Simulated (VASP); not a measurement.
# HfC (P6_3/mmc) in VASP: notebook, part 2 of 2

VASP 6.6.1.

### 3 Single point, PBEsol

This run uses another cell than the first one, of 13.09 Å³/atom.

INCAR

```
PREC     = Accurate       # precision mode
ENCUT    = 600            # plane-wave cutoff, eV
EDIFF    = 1E-6           # SCF threshold, eV
ISMEAR   = 1              # smearing method
SIGMA    = 0.1            # smearing width, eV
LREAL    = False          # projectors in reciprocal space
LASPH    = True           # aspherical terms in the spheres
NELM     = 120            # most SCF steps
ALGO     = Normal         # electronic algorithm
ISIF     = 2              # what is computed and relaxed
LWAVE    = False          # write WAVECAR
LCHARG   = True           # write CHGCAR
GGA      = PS             # functional
LELF     = True           # ELF
LVHAR    = True         
NBANDS   = 22             # bands
GGA_COMPAT= False
```

KPOINTS

```
regular mesh
0
Gamma
  8 8 5
```

POSCAR

```
HfC
1.0
    3.3868561743      0.0000000000      0.0000000000
   -1.6934280922      2.9331034851      0.0000000000
    0.0000000000      0.0000000000      5.2711786145
Hf C
2 2
Direct
    0.6666666667      0.3333333333      0.7500000000
    0.3333333333      0.6666666667      0.2500000000
    0.0000000000      0.0000000000      0.0000000000
    0.0000000000      0.0000000000      0.5000000000
```

Potentials or basis: VASP PAW PBE potentials, release 64 (Hf_pv, C).

Launch:

```bash
cat potpaw_PBE.64/Hf_pv/POTCAR potpaw_PBE.64/C/POTCAR > POTCAR
mpirun -np 1 vasp_std > vasp.out
```

OUTCAR:

```text
PREC = Accurate
   ENCUT = 600
   EDIFF = 1E-6
   ISMEAR = 1
   LREAL = False
   LASPH = True
   NELM = 120
   ISIF = 2
   GGA = PS

 ion  position               nearest neighbor table
   1  0.667  0.333  0.750-   3 2.36   4 2.36   3 2.36   4 2.36   3 2.36   4 2.36   2 3.28   2 3.28
                             2 3.28   2 3.28   2 3.28   2 3.28
   2  0.333  0.667  0.250-   3 2.36   4 2.36   3 2.36   4 2.36   3 2.36   4 2.36   1 3.28   1 3.28
                             1 3.28   1 3.28   1 3.28   1 3.28
   3  0.000  0.000  0.000-   1 2.36   2 2.36   1 2.36   2 2.36   1 2.36   2 2.36
   4  0.000  0.000  0.500-   1 2.36   2 2.36   1 2.36   2 2.36   1 2.36   2 2.36

  LATTYP: Found a hexagonal cell.
 ALAT       =     3.3868561743
 C/A-ratio  =     1.5563632889

  Lattice vectors:

 A1 = (   3.3868561743,   0.0000000000,   0.0000000000)
 A2 = (  -1.6934280922,   2.9331034851,   0.0000000000)
 A3 = (   0.0000000000,   0.0000000000,   5.2711786145)

Analysis of symmetry for initial positions (statically):
=====================================================================
 Subroutine PRICEL returns:
 Original cell was already a primitive cell.

[... 176 lines left out ...]
 E-fermi :   5.8445     XC(G=0): -12.2220

 val. band max:        5.7989921779   @ k =   0.1250   0.1250   0.2000
 cond. band min:       5.8452185740   @ k =   0.2500   0.2500   0.2000
 fundamental gap:      0.0462263961
 Fermi energy:         5.8444525495

 k-point     1 :       0.0000    0.0000    0.0000
  band No.  band energies     occupation
      1     -24.6824      2.00000
      2     -24.1899      2.00000
      3     -24.1899      2.00000
      4     -24.1099      2.00000
      5     -24.1099      2.00000
      6     -24.0372      2.00000
[... 589 lines left out ...]
     21      12.7033      0.00000
     22      12.9514      0.00000

 [... further k-points ...]

------------------------ aborting loop because EDIFF is reached ----------------------------------------

  FORCE on cell =-STRESS in cart. coord.  units (eV):
  Direction    XX          YY          ZZ          XY          YZ          ZX
  --------------------------------------------------------------------------------------
  -------------------------------------------------------------------------------------
  Total       -5.5553441     -5.5553441     -4.4926413      0.0000000      0.0000000      0.0000000
  in kB     -169.9768110   -169.9768109   -137.4613025      0.0000003      0.0000000      0.0000000
  external PRESSURE =    -159.1383081 kB  Pullay stress =       0.0000000 kB

 VOLUME and BASIS-vectors are now :
 -----------------------------------------------------------------------------
  energy-cutoff  :      600.00
  volume of cell :       52.36
      direct lattice vectors                 reciprocal lattice vectors
     3.386856174  0.000000000  0.000000000     0.295259069  0.170467903  0.000000000
    -1.693428092  2.933103485  0.000000000     0.000000000  0.340935806  0.000000000
     0.000000000  0.000000000  5.271178615     0.000000000  0.000000000  0.189710893

 POSITION                                       TOTAL-FORCE (eV/Angst)
 -----------------------------------------------------------------------------------
      1.69343      0.97770      3.95338         0.000000     -0.000000      0.000000
     -0.00000      1.95540      1.31779        -0.000000      0.000000      0.000000
      0.00000      0.00000      0.00000         0.000000     -0.000000      0.000000
      0.00000      0.00000      2.63559        -0.000000     -0.000000      0.000000
 -----------------------------------------------------------------------------------
    total drift:                               -0.000000      0.000000     -0.000000

  FREE ENERGIE OF THE ION-ELECTRON SYSTEM (eV)
  ---------------------------------------------------
  free  energy   TOTEN  =       -43.4335836602 eV

  energy  without entropy=      -43.4317944563  energy(sigma->0) =      -43.43298726
```

OSZICAR:

```text
N       E                     dE             d eps       ncg     rms          rms(c)
DAV:   1     0.919239527674E+02    0.91924E+02   -0.16665E+04  1320   0.139E+03
DAV:   2    -0.427530229763E+02   -0.13468E+03   -0.12849E+03  1638   0.302E+02
DAV:   3    -0.488753011519E+02   -0.61223E+01   -0.60736E+01  1700   0.452E+01
DAV:   4    -0.489433759806E+02   -0.68075E-01   -0.68004E-01  1694   0.513E+00
DAV:   5    -0.489441675952E+02   -0.79161E-03   -0.79153E-03  1718   0.488E-01    0.713E+01
DAV:   6    -0.437854770113E+02    0.51587E+01   -0.41160E+01  1588   0.221E+01    0.532E+01
DAV:   7    -0.435084444506E+02    0.27703E+00   -0.34043E+00  1516   0.811E+00    0.253E+01
DAV:   8    -0.434503184113E+02    0.58126E-01   -0.25238E-01  1658   0.294E+00    0.479E+00
DAV:   9    -0.434376384726E+02    0.12680E-01   -0.15657E-01  1510   0.152E+00    0.357E+00
DAV:  10    -0.434336133192E+02    0.40252E-02   -0.17647E-02  1672   0.635E-01    0.146E-01
DAV:  11    -0.434335988716E+02    0.14448E-04   -0.75254E-04  1624   0.179E-01    0.234E-01
DAV:  12    -0.434335833489E+02    0.15523E-04   -0.75238E-05  1714   0.369E-02    0.112E-01
DAV:  13    -0.434335836602E+02   -0.31130E-06   -0.57884E-06  1670   0.139E-02
   1 F= -.43433584E+02 E0= -.43432987E+02  d E =-.178920E-02
```

stdout:

```text
POSCAR found type information on POSCAR HfC
 POSCAR found :  2 types and       4 ions
 scaLAPACK will be used
 -----------------------------------------------------------------------------
|                                                                             |
|                                                                             |
|     You enforced a specific xc type in the INCAR file but a different       |
|     I HOPE YOU KNOW WHAT YOU ARE DOING!                                     |
|                                                                             |
 -----------------------------------------------------------------------------

 LDA part: xc-table for (Slater+PW92), standard interpolation
 POSCAR, INCAR and KPOINTS ok, starting setup
 FFT: planning ... GRIDC
 FFT: planning ... GRID_SOFT
 FFT: planning ... GRID
 WAVECAR not read
 entering main loop
```

Wall time 30 s (1 thread of Intel Xeon 8481C, shared host); peak memory 0.19 GiB.

What came out:

```yaml
Free_energy: -43.4336 eV
Pressure: -15.9 GPa
Band_gap_on_the_k_mesh: zero (bands 14 and 15 overlap by 1.13 eV)
```

Caveat: the cell stands under tension; the PAW data sets were made with another functional, which shifts forces and pressure a little; spin-orbit coupling is left out, which moves the levels of the heavy elements.

### 4 Single point, PBEsol

This run uses another cell than the first one, of 11.58 Å³/atom.

INCAR

```
SYSTEM = HfC
ALGO = Normal
EDIFF = 1E-6
ENCUT = 600
GGA = PS
GGA_COMPAT = .FALSE.
ISIF = 2
ISMEAR = 1
LASPH = .TRUE.
LCHARG = .FALSE.
LREAL = .FALSE.
LWAVE = .FALSE.
NBANDS = 22
NELM = 120
PREC = Accurate
SIGMA = 0.1
```

KPOINTS

```
k-points
0
G
  8 8 5
  0 0 0
```

POSCAR

```
HfC
1.0
    3.2512341678      0.0000000000      0.0000000000
   -1.6256170888      2.8156513822      0.0000000000
    0.0000000000      0.0000000000      5.0601015024
Hf C
2 2
Direct
    0.6666666667      0.3333333333      0.7500000000
    0.3333333333      0.6666666667      0.2500000000
    0.0000000000      0.0000000000      0.0000000000
    0.0000000000      0.0000000000      0.5000000000
```

Potentials or basis: VASP PAW PBE potentials, release 64 (Hf_pv, C).

Launch:

```bash
cat potpaw_PBE.64/Hf_pv/POTCAR potpaw_PBE.64/C/POTCAR > POTCAR
mpirun -np 1 vasp_std > vasp.out
```

OUTCAR:

```text
SYSTEM = HfC
   EDIFF = 1E-6
   ENCUT = 600
   GGA = PS
   ISIF = 2
   ISMEAR = 1
   LASPH = .TRUE.
   LREAL = .FALSE.
   NELM = 120
   PREC = Accurate

 ion  position               nearest neighbor table
   1  0.667  0.333  0.750-   3 2.26   4 2.26   3 2.26   4 2.26   3 2.26   4 2.26   2 3.15   2 3.15
                             2 3.15   2 3.15   2 3.15   2 3.15
   2  0.333  0.667  0.250-   3 2.26   4 2.26   3 2.26   4 2.26   3 2.26   4 2.26   1 3.15   1 3.15
                             1 3.15   1 3.15   1 3.15   1 3.15
   3  0.000  0.000  0.000-   1 2.26   2 2.26   1 2.26   2 2.26   1 2.26   2 2.26
   4  0.000  0.000  0.500-   1 2.26   2 2.26   1 2.26   2 2.26   1 2.26   2 2.26

  LATTYP: Found a hexagonal cell.
 ALAT       =     3.2512341678
 C/A-ratio  =     1.5563632889

  Lattice vectors:

 A1 = (   3.2512341678,   0.0000000000,   0.0000000000)
 A2 = (  -1.6256170888,   2.8156513822,   0.0000000000)
 A3 = (   0.0000000000,   0.0000000000,   5.0601015024)

Analysis of symmetry for initial positions (statically):
[... 179 lines left out ...]

 E-fermi :   6.7458     XC(G=0): -12.8279

 val. band max:        6.7357774348   @ k =   0.0000   0.0000   0.2000
 cond. band min:       6.7844439889   @ k =   0.2500   0.2500   0.2000
 fundamental gap:      0.0486665541
 Fermi energy:         6.7457613642

 k-point     1 :       0.0000    0.0000    0.0000
  band No.  band energies     occupation
      1     -23.4991      2.00000
      2     -22.7141      2.00000
      3     -22.7141      2.00000
      4     -22.5972      2.00000
      5     -22.5972      2.00000
      6     -22.4873      2.00000
[... 589 lines left out ...]
     21      14.8701      0.00000
     22      15.1324      0.00000

 [... further k-points ...]

------------------------ aborting loop because EDIFF is reached ----------------------------------------

  FORCE on cell =-STRESS in cart. coord.  units (eV):
  Direction    XX          YY          ZZ          XY          YZ          ZX
  --------------------------------------------------------------------------------------
  -------------------------------------------------------------------------------------
  Total        3.9134071      3.9134071      4.1710491     -0.0000000      0.0000000      0.0000000
  in kB      135.3565404    135.3565403    144.2678387     -0.0000002      0.0000000      0.0000000
  external PRESSURE =     138.3269731 kB  Pullay stress =       0.0000000 kB

 VOLUME and BASIS-vectors are now :
 -----------------------------------------------------------------------------
  energy-cutoff  :      600.00
  volume of cell :       46.32
      direct lattice vectors                 reciprocal lattice vectors
     3.251234168  0.000000000  0.000000000     0.307575508  0.177578803  0.000000000
    -1.625617089  2.815651382  0.000000000     0.000000000  0.355157604  0.000000000
     0.000000000  0.000000000  5.060101502     0.000000000  0.000000000  0.197624494

 POSITION                                       TOTAL-FORCE (eV/Angst)
 -----------------------------------------------------------------------------------
      1.62562      0.93855      3.79508         0.000000     -0.000000      0.000000
     -0.00000      1.87710      1.26503        -0.000000      0.000000      0.000000
      0.00000      0.00000      0.00000         0.000000     -0.000000      0.000000
      0.00000      0.00000      2.53005         0.000000     -0.000000      0.000000
 -----------------------------------------------------------------------------------
    total drift:                               -0.000000      0.000000     -0.000000

  FREE ENERGIE OF THE ION-ELECTRON SYSTEM (eV)
  ---------------------------------------------------
  free  energy   TOTEN  =       -43.5273986577 eV

  energy  without entropy=      -43.5273638331  energy(sigma->0) =      -43.52738705
```

Run time: 29 s. Hardware: 1 thread of Intel Xeon 8481C, shared host; peak memory 0.19 GiB.

Results:

| Property | Result |
| --- | --- |
| Free energy | -43.5274 eV |
| Pressure | 13.8 GPa |
| Band gap on the k mesh | zero (bands 14 and 15 overlap by 1.24 eV) |

Stress tensor (GPa, compression positive):
```
13.54  0.00  0.00
 0.00 13.54  0.00
 0.00  0.00 14.43
```

Caveat: the cell stands under pressure; the PAW data sets were made with another functional, which shifts forces and pressure a little; spin-orbit coupling is left out, which moves the levels of the heavy elements.

### 5 Overview

| cell | gap on the mesh (eV) | pressure (GPa) |
| --- | --- | --- |
| a = 3.298, b = 3.298, c = 5.132 Å, angles 90.0, 90.0, 120.0°, 4 atoms | none | 1.8 |
| a = 3.387, b = 3.387, c = 5.271 Å, angles 90.0, 90.0, 120.0°, 4 atoms | none | -15.9 |
| a = 3.251, b = 3.251, c = 5.060 Å, angles 90.0, 90.0, 120.0°, 4 atoms | none | 13.8 |

Alike in all rows: task single point; level PBEsol; potentials or basis VASP PAW PBE potentials, release 64 (Hf_pv, C); no spin polarisation; k mesh 8 × 8 × 5; cutoff (eV) 600; smearing methfessel-paxton 0.1 eV.

Caveats: the PAW data sets were made with another functional, which shifts forces and pressure a little; spin-orbit coupling is left out, which moves the levels of the heavy elements; the cell stands under tension (at least some runs); the cell stands under pressure (at least some runs).

Total energies depend on the potentials used, so only differences within one code and one set of settings carry meaning.

The gap in the log of VASP goes by the Fermi energy; the results here count the filled bands.